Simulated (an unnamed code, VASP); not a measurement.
# Ta2C in VASP and in the unnamed code

```
Ta C
1.0
     1.55590    0.89830    5.02713
    -1.55590    0.89830    5.02713
     0.00000   -1.79660    5.02713
Ta C
2 1
Direct
  0.74925 0.74925 0.74925
  0.25075 0.25075 0.25075
  0.00000 0.00000 0.00000
```

Alike in both runs: functional PBE; k mesh 6 × 6 × 6; occupations gaussian, width 0.1 eV; no spin polarisation.

The unnamed code relaxed the structure, and its values are those at the end. VASP's run is a single point on that final structure, the one shown.

|  | VASP | unnamed code |
| --- | --- | --- |
| version | VASP 6.6.1 | unnamed code |
| potentials or method | VASP PAW PBE potentials, release 64 (Ta_pv, C), cutoff 600 eV | scalar-relativistic, plane waves, PAW |
| valence electrons in the cell | 26 | 30 |

The unnamed code gave:

| Item | Value |
| --- | --- |
| gap on the k mesh at the Fermi level (eV) | none |
| pressure (GPa) | 0.0 |
| rms of the force components (eV/Å) | 0.001 |

**Question.** Which values does VASP return?

**Answer.** gap on the k mesh at the Fermi level (eV): none; pressure (GPa): 0.4; rms of the force components (eV/Å): 0.015.

A gap of «none» marks a metal or a gap that the smearing closes. The functional is the same, so the differences come from potentials, cutoffs and numerics. VASP's potentials hold 26 valence electrons a cell and the unnamed code's 30, so a difference there can come from the potentials and not from the codes.

The k mesh is coarse, so the values compare programs but aren't converged. Spin-orbit coupling is off throughout.

Cost of the runs:

- unnamed code: 7.5 s of wall time on 1 thread of an Intel Xeon 6975P-C (Granite Rapids), started by `dft run input.yaml --threads 1 --pin off --max-ram 2560MiB --backend cpu --events-out ev --progress --plain --runs-dir out`.

Each time is that of a single run on a host shared with other jobs, which can slow it. The unnamed code's time covers its whole relaxation, of 9 steps. The unnamed code was a development build. These times show the scale of the cost.
